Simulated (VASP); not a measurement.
# MnSi15 (F-43m) in VASP: single point with PBEsol+U

Aim: the single point of MnSi15 with PBEsol+U.

Program: VASP 6.6.1. These are calculated values, not measurements. Logs are shortened: lines on timing, memory, paths and dates and some standing lists are left out, and cuts for length are marked.

### 1 The cell of the first run

It takes space group F-43m (No. 216, cubic). Conventional cell: a = 10.874 Å, b = 10.874 Å, c = 10.874 Å, α = 90.00°, β = 90.00°, γ = 90.00°. Within 3.2 Å of Mn (site symmetry -43m) lie 4 Si at 2.43 Å. Si (site symmetry 2mm) has 4 Si at 2.33 to 2.35 Å within 3.1 Å. Within 3.1 Å of Si (site symmetry -43m) lie 4 Si at 2.35 Å. Si (site symmetry 3m) has 3 Si at 2.33 Å and 1 Mn at 2.43 Å within 3.1 Å. Si (site symmetry 3m) has 4 Si at 2.35 Å within 3.1 Å.

### 2 Single point, PBEsol+U

Contents of INCAR:

```
PREC = Accurate
ENCUT = 680
EDIFF = 1E-6
ISMEAR = 0
SIGMA = 0.05
LREAL = Auto
LASPH = T
NELM = 200
ALGO = Normal
ISIF = 2
LWAVE = F
LCHARG = F
LMAXMIX = 4
LDAU = T
LDAUTYPE = 2
LDAUL = 2 -1
LDAUU = 5.5 0
LDAUJ = 0 0
LDAUPRINT = 1
GGA = PS
NBANDS = 52
GGA_COMPAT = F
```

Contents of KPOINTS:

```
regular mesh
0
Gamma
  3 3 3
```

Contents of POSCAR:

```
MnSi15
1.0
    0.0000000000      5.4370000000      5.4370000000
    5.4370000000      0.0000000000      5.4370000000
    5.4370000000      5.4370000000      0.0000000000
Mn Si
1 15
Direct
    0.0000000000      1.0000000000      1.0000000000
    0.9996156210      0.9996156210      0.5003843790
    0.9996156210      0.5003843790      0.9996156210
    0.9996156210      0.5003843790      0.5003843790
    0.5003843790      0.9996156210      0.9996156210
    0.5003843790      0.9996156210      0.5003843790
    0.5003843790      0.5003843790      0.9996156210
    0.5000000000      0.5000000000      0.5000000000
    0.1288894793      0.1288894793      0.1288894793
    0.1288894793      0.1288894793      0.6133315620
    0.1288894793      0.6133315620      0.1288894793
    0.1256551594      0.6247816135      0.6247816135
    0.6133315620      0.1288894793      0.1288894793
    0.6247816135      0.1256551594      0.6247816135
    0.6247816135      0.6247816135      0.1256551594
    0.6247816135      0.6247816135      0.6247816135
```

Potentials or basis: VASP PAW PBE potentials, release 64 (Mn_sv, Si).

Started as:

```console
$ cat potpaw_PBE.64/Mn_sv/POTCAR potpaw_PBE.64/Si/POTCAR > POTCAR
$ mpirun -np 1 vasp_std > vasp.out
```

OUTCAR:

```text
PREC = Accurate
   ENCUT = 680
   EDIFF = 1E-6
   ISMEAR = 0
   LREAL = Auto
   LASPH = T
   NELM = 200
   ISIF = 2
   GGA = PS

 ion  position               nearest neighbor table
   1  0.000  0.000  0.000-   9 2.43  10 2.43  11 2.43  13 2.43
   2  1.000  1.000  0.500-  10 2.33   9 2.33  12 2.35  14 2.35
   3  1.000  0.500  1.000-  11 2.33   9 2.33  12 2.35  15 2.35
   4  1.000  0.500  0.500-  10 2.33  11 2.33  12 2.35  16 2.35
   5  0.500  1.000  1.000-  13 2.33   9 2.33  14 2.35  15 2.35
   6  0.500  1.000  0.500-  10 2.33  13 2.33  14 2.35  16 2.35
[... 8 lines left out ...]
  15  0.625  0.625  0.126-   8 2.35   7 2.35   3 2.35   5 2.35
  16  0.625  0.625  0.625-   8 2.35   6 2.35   7 2.35   4 2.35

  LATTYP: Found a face centered cubic cell.
 ALAT       =    10.8740000000

  Lattice vectors:

 A1 = (   0.0000000000,   5.4370000000,   5.4370000000)
 A2 = (   5.4370000000,   0.0000000000,   5.4370000000)
 A3 = (   5.4370000000,   5.4370000000,   0.0000000000)

Analysis of symmetry for initial positions (statically):
=====================================================================
 Subroutine PRICEL returns:
 Original cell was already a primitive cell.

 Routine SETGRP: Setting up the symmetry group for a
 face centered cubic supercell.

 Subroutine GETGRP returns: Found 24 space group operations
 (whereof 24 operations were pure point group operations)
 out of a pool of 48 trial point group operations.

The static configuration has the point symmetry T_d .

Analysis of symmetry for dynamics (positions and initial velocities):
=====================================================================
 Subroutine PRICEL returns:
 Original cell was already a primitive cell.

 Routine SETGRP: Setting up the symmetry group for a
 face centered cubic supercell.

 Subroutine GETGRP returns: Found 24 space group operations
 (whereof 24 operations were pure point group operations)
 out of a pool of 48 trial point group operations.

The dynamic configuration has the point symmetry T_d .

 Subroutine INISYM returns: Found 24 space group operations
 (whereof 24 operations are pure point group operations),
 and found     1 'primitive' translations

----------------------------------------------------------------------------------------

                                     Primitive cell

  volume of cell :     321.4460

  direct lattice vectors                    reciprocal lattice vectors
     0.000000000  5.437000000  5.437000000    -0.091962479  0.091962479  0.091962479
     5.437000000  0.000000000  5.437000000     0.091962479 -0.091962479  0.091962479
     5.437000000  5.437000000  0.000000000     0.091962479  0.091962479 -0.091962479

  length of vectors
     7.689079139  7.689079139  7.689079139     0.159283687  0.159283687  0.159283687

  position of ions in fractional coordinates (direct lattice)
     0.000000000  0.000000000  0.000000000
     0.999615621  0.999615621  0.500384379
     0.999615621  0.500384379  0.999615621
     0.999615621  0.500384379  0.500384379
     0.500384379  0.999615621  0.999615621
     0.500384379  0.999615621  0.500384379
[... 8 lines left out ...]
     0.624781613  0.624781613  0.125655159
     0.624781613  0.624781613  0.624781613

  ion indices of the primitive-cell ions
   primitive index   ion index
                 1           1
                 2           2
                 3           3
                 4           4
                 5           5
                 6           6
[... 8 lines left out ...]
                15          15
                16          16

----------------------------------------------------------------------------------------

 KPOINTS: regular mesh

Automatic generation of k-mesh.
 Grid dimensions read from file:
 generate k-points for:    3    3    3

 Generating k-lattice:

  Cartesian coordinates                     Fractional coordinates (reciprocal lattice)
    -0.030654160  0.030654160  0.030654160     0.333333333  0.000000000  0.000000000
     0.030654160 -0.030654160  0.030654160     0.000000000  0.333333333  0.000000000
     0.030654160  0.030654160 -0.030654160     0.000000000  0.000000000  0.333333333

  Length of vectors
     0.053094562  0.053094562  0.053094562

  Shift w.r.t. Gamma in fractional coordinates (k-lattice)
     0.000000000  0.000000000  0.000000000

 Subroutine IBZKPT returns following result:
 ===========================================

 Found      4 irreducible k-points:

 Following reciprocal coordinates:
            Coordinates               Weight
  0.000000  0.000000  0.000000      1.000000
  0.333333  0.000000  0.000000      8.000000
  0.333333  0.333333  0.000000      6.000000
 -0.333333  0.333333  0.000000     12.000000
   k-points           NKPTS =      4   k-points in BZ     NKDIM =      4   number of bands    NBANDS=     52
   number of dos      NEDOS =    301   number of ions     NIONS =     16
   total plane-waves  NPLWV = 343000
   dimension x,y,z NGX =    70 NGY =   70 NGZ =   70
   dimension x,y,z NGXF=   140 NGYF=  140 NGZF=  140
   ions per type =               1  15
   NGX,Y,Z   is equivalent  to a cutoff of  15.13, 15.13, 15.13 a.u.
   NGXF,Y,Z  is equivalent  to a cutoff of  30.27, 30.27, 30.27 a.u.
 SYSTEM =  unknown system
   PREC   = accura    normal or accurate (medium, high low for compatibility)
   ISTART =      0    job   : 0-new  1-cont  2-samecut
   ICHARG =      2    charge: 1-file 2-atom 10-const
   ISPIN  =      1    spin polarized calculation?
   LNONCOLLINEAR =      F non collinear calculations
   LSORBIT =      F    spin-orbit coupling
   LASPH  =      T    aspherical Exc in radial PAW
   ENCUT  =  680.0 eV  49.98 Ry    7.07 a.u.  16.35 16.35 16.35*2*pi/ulx,y,z
   NELM   =    200;   NELMIN=  2; NELMDL= -5     # of ELM steps
   EDIFF  = 0.1E-05   stopping-criterion for ELM
   LREAL  =      T    real-space projection
   EDIFFG = 0.1E-04   stopping-criterion for IOM
   NSW    =      0    number of steps for IOM
   IBRION =     -1    ionic relax: 0-MD 1-quasi-New 2-CG
   NFREE  =      0    steps in history (QN), initial steepest desc. (CG)
   ISIF   =      2    stress and relaxation
   ISYM   =      2    0-nonsym 1-usesym 2-fastsym
   POTIM  = 0.5000    time-step for ionic-motion
   TEBEG  =    0.0;   TEEND  =   0.0 temperature during run
   PSTRESS=    0.0 pullay stress
   NELECT =      75.0000    total number of electrons
   NUPDOWN=      -1.0000    fix difference up-down
   EMIN   =  10.00;   EMAX   =-10.00  energy-range for DOS
   EFERMI =   0.00;   METHOD = LEGACY
   ISMEAR =     0;   SIGMA  =   0.05  broadening in eV -4-tet -1-fermi 0-gaus
   EFERMI_NEDOS =   21; number of points for ismear=-14 and -15
   IALGO  =     38    algorithm
   IMIX   =      4    mixing-type and parameters
     AMIX     =   0.40;   BMIX     =  1.00
     AMIX_MAG =   1.60;   BMIX_MAG =  1.00
  volume/ion in A,a.u.               =      20.09       135.58
  Fermi-wavevector in a.u.,A,eV,Ry     =   1.007842  1.904546 13.820065  1.015746
  Thomas-Fermi vector in A             =   2.140672
   LORBIT       =      0    0 simple, 1 ext, 2 COOP (PROOUT), +10 PAW based schemes
 LDA+U is selected, type is set to LDAUTYPE =  2
   angular momentum for each species LDAUL =     2   -1
   U (eV)           for each species LDAUU =   5.5  0.0
   J (eV)           for each species LDAUJ =   0.0  0.0
   GGA     = PS    functional components
   LHFCALC =     F    Hartree Fock is set to
   AEXX    =    0.0000 exact exchange contribution
   IVDW    =     0    specifies the selected vdW correction
   LEPSILON=     F    determine dielectric tensor
   LRPA    =     F    only Hartree local field effects (RPA)
 non-spin polarized calculation
 Gauss-broadening in eV      SIGMA  =   0.05
  energy-cutoff  :      680.00
  volume of cell :      321.45
 maximum number of plane-waves:     12946
 NGX is ok and might be reduce to    70
   NGX = 33   NGY = 33   NGZ = 33

atom =   1  type =  1  l = 2

 onsite density matrix

spin component  1

  0.2415  0.0000 -0.0000 -0.0000  0.0000
  0.0000  0.2415  0.0000  0.0000  0.0000
 -0.0000  0.0000  0.8308  0.0000  0.0000
 -0.0000  0.0000  0.0000  0.2415 -0.0000
  0.0000  0.0000  0.0000 -0.0000  0.8308

spin component  2

  0.2415  0.0000 -0.0000 -0.0000  0.0000
  0.0000  0.2415  0.0000  0.0000  0.0000
 -0.0000  0.0000  0.8308  0.0000  0.0000
 -0.0000  0.0000  0.0000  0.2415 -0.0000
  0.0000  0.0000  0.0000 -0.0000  0.8308

 occupancies and eigenvectors

  o =  0.2415  v =  1.0000  0.0000  0.0000  0.0000  0.0000  0.0000  0.0000  0.0000  0.0000  0.0000      0.0000  0.0000  0.0000  0.0000  0.0000  0.0000  0.0000  0.0000  0.0000  0.0000
  o =  0.2415  v =  0.0000  0.0000  0.0000  0.0000  0.0000  1.0000  0.0000  0.0000  0.0000  0.0000      0.0000  0.0000  0.0000  0.0000  0.0000  0.0000  0.0000  0.0000  0.0000  0.0000
  o =  0.2415  v =  0.0000 -0.1570 -0.0000 -0.9876 -0.0000  0.0000  0.0000  0.0000  0.0000  0.0000      0.0000  0.0000  0.0000  0.0000  0.0000  0.0000  0.0000  0.0000  0.0000  0.0000
  o =  0.2415  v =  0.0000 -0.9876 -0.0000  0.1570 -0.0000  0.0000  0.0000  0.0000  0.0000  0.0000      0.0000  0.0000  0.0000  0.0000  0.0000  0.0000  0.0000  0.0000  0.0000  0.0000
  o =  0.2415  v =  0.0000  0.0000  0.0000  0.0000  0.0000  0.0000 -0.1570 -0.0000 -0.9876 -0.0000      0.0000  0.0000  0.0000  0.0000  0.0000  0.0000  0.0000  0.0000  0.0000  0.0000
  o =  0.2415  v =  0.0000  0.0000  0.0000  0.0000  0.0000  0.0000 -0.9876 -0.0000  0.1570 -0.0000      0.0000  0.0000  0.0000  0.0000  0.0000  0.0000  0.0000  0.0000  0.0000  0.0000
  o =  0.8308  v =  0.0000  0.0000  0.0000  0.0000  0.0000  0.0000 -0.0000  1.0000  0.0000 -0.0084      0.0000  0.0000  0.0000  0.0000  0.0000  0.0000  0.0000  0.0000  0.0000  0.0000
  o =  0.8308  v =  0.0000 -0.0000  1.0000  0.0000 -0.0084  0.0000  0.0000  0.0000  0.0000  0.0000      0.0000  0.0000  0.0000  0.0000  0.0000  0.0000  0.0000  0.0000  0.0000  0.0000
  o =  0.8308  v =  0.0000  0.0000 -0.0084  0.0000 -1.0000  0.0000  0.0000  0.0000  0.0000  0.0000      0.0000  0.0000  0.0000  0.0000  0.0000  0.0000  0.0000  0.0000  0.0000  0.0000
  o =  0.8308  v =  0.0000  0.0000  0.0000  0.0000  0.0000  0.0000  0.0000 -0.0084  0.0000 -1.0000      0.0000  0.0000  0.0000  0.0000  0.0000  0.0000  0.0000  0.0000  0.0000  0.0000

 number of electron      74.9999991 magnetization

 Free energy of the ion-electron system (eV)
  ---------------------------------------------------
  ext. energy  EPLUGINS =         0.00000000
  ---------------------------------------------------
  free energy    TOTEN  =       -86.45121662 eV

  energy without entropy =      -86.42997636  energy(sigma->0) =      -86.44059649

 E-fermi :   5.4048     XC(G=0):  -9.6002

 val. band max:        5.3766424839   @ k =   0.3333   0.0000   0.0000
 cond. band min:       5.4379609811   @ k =  -0.3333   0.3333   0.0000
 fundamental gap:      0.0613184972
 Fermi energy:         5.4048369354

 k-point     1 :       0.0000    0.0000    0.0000
  band No.  band energies     occupation
      1     -72.8779      2.00000
      2     -41.7685      2.00000
      3     -41.7685      2.00000
      4     -41.7684      2.00000
      5      -6.1250      2.00000
      6      -3.9166      2.00000
[... 41 lines left out ...]
     48       8.1850      0.00000
     49       8.4116      0.00000

 k-point     2 :       0.3333    0.0000    0.0000
  band No.  band energies     occupation
      1     -72.8779      2.00000
      2     -41.7685      2.00000
      3     -41.7685      2.00000
      4     -41.7684      2.00000
      5      -5.7830      2.00000
      6      -4.7612      2.00000
[... 41 lines left out ...]
     48       8.2889      0.00000
     49       8.5640      0.00000

 k-point     3 :       0.3333    0.3333    0.0000
  band No.  band energies     occupation
      1     -72.8779      2.00000
      2     -41.7685      2.00000
      3     -41.7685      2.00000
      4     -41.7685      2.00000
      5      -5.6634      2.00000
      6      -4.3508      2.00000
[... 41 lines left out ...]
     48       8.6290      0.00000
     49       8.6728      0.00000

 k-point     4 :      -0.3333    0.3333    0.0000
  band No.  band energies     occupation
      1     -72.8779      2.00000
      2     -41.7685      2.00000
      3     -41.7685      2.00000
      4     -41.7685      2.00000
      5      -5.2566      2.00000
      6      -4.9572      2.00000
[... 41 lines left out ...]
     48       9.1426      0.00000
     49       9.2446      0.00000
 [bands above 49 left out]

------------------------ aborting loop because EDIFF is reached ----------------------------------------

  FORCE on cell =-STRESS in cart. coord.  units (eV):
  Direction    XX          YY          ZZ          XY          YZ          ZX
  --------------------------------------------------------------------------------------
  -------------------------------------------------------------------------------------
  Total        0.5039051      0.5039051      0.5039051     -0.0000000     -0.0000000     -0.0000000
  in kB        2.5116050      2.5116050      2.5116050     -0.0000000     -0.0000000     -0.0000000
  external PRESSURE =       2.5116050 kB  Pullay stress =       0.0000000 kB

 VOLUME and BASIS-vectors are now :
 -----------------------------------------------------------------------------
  energy-cutoff  :      680.00
  volume of cell :      321.45
      direct lattice vectors                 reciprocal lattice vectors
     0.000000000  5.437000000  5.437000000    -0.091962479  0.091962479  0.091962479
     5.437000000  0.000000000  5.437000000     0.091962479 -0.091962479  0.091962479
     5.437000000  5.437000000  0.000000000     0.091962479  0.091962479 -0.091962479

 POSITION                                       TOTAL-FORCE (eV/Angst)
 -----------------------------------------------------------------------------------
      0.00000      0.00000      0.00000        -0.000000     -0.000000     -0.000000
      8.15550      8.15550     10.86982         0.000000      0.000000     -0.014566
      8.15550     10.86982      8.15550         0.000000     -0.014566     -0.000000
      5.44118      8.15550      8.15550         0.014566      0.000000     -0.000000
     10.86982      8.15550      8.15550        -0.014566      0.000000     -0.000000
      8.15550      5.44118      8.15550         0.000000      0.014566     -0.000000
[... 8 lines left out ...]
      4.08012      4.08012      6.79388        -0.003585     -0.003585      0.003585
      6.79388      6.79388      6.79388         0.003585      0.003585      0.003585
 -----------------------------------------------------------------------------------
    total drift:                                0.000000      0.000000      0.000000

  FREE ENERGIE OF THE ION-ELECTRON SYSTEM (eV)
  ---------------------------------------------------
  free  energy   TOTEN  =       -86.4512166165 eV

  energy  without entropy=      -86.4299763640  energy(sigma->0) =      -86.44059649
```

It took 15 min on 1 thread of Intel Xeon Platinum 8488C (Sapphire Rapids), shared host; peak memory 0.66 GiB.

Results:

- Free energy: -86.4512 eV
- Pressure: 0.3 GPa
- Largest force: 0.867 eV/Å
- Band gap on the k mesh: zero (an odd number of electrons rules out a gap without spin polarisation)

Forces in eV/Å, atoms in the order of the input:
```
Mn   0.000  0.000  0.000
Si   0.000  0.000 -0.015
Si   0.000 -0.015  0.000
Si   0.015  0.000  0.000
Si  -0.015  0.000  0.000
Si   0.000  0.015  0.000
Si   0.000  0.000  0.015
Si   0.000  0.000  0.000
Si  -0.501 -0.501 -0.501
Si   0.501  0.501 -0.501
Si   0.501 -0.501  0.501
Si   0.004 -0.004 -0.004
Si  -0.501  0.501  0.501
Si  -0.004  0.004 -0.004
Si  -0.004 -0.004  0.004
Si   0.004  0.004  0.004
```

Eigenvalues of the final occupation matrices:
```csv
site,spin,trace,eigenvalues
site 1 d,1,2.39,0.24 0.24 0.24 0.83 0.83
site 1 d,2,2.39,0.24 0.24 0.24 0.83 0.83
```

Caveat: the PAW data sets were made with another functional, which shifts forces and pressure a little; an odd number of electrons without spin polarisation forces a metal; a magnetic or distorted state may lie lower; the run has no spin polarisation; U without spin polarisation on a metal has little footing; the U is typed as a test and isn't derived for this compound.

The gap in the log of VASP goes by the Fermi energy; the results here count the filled bands.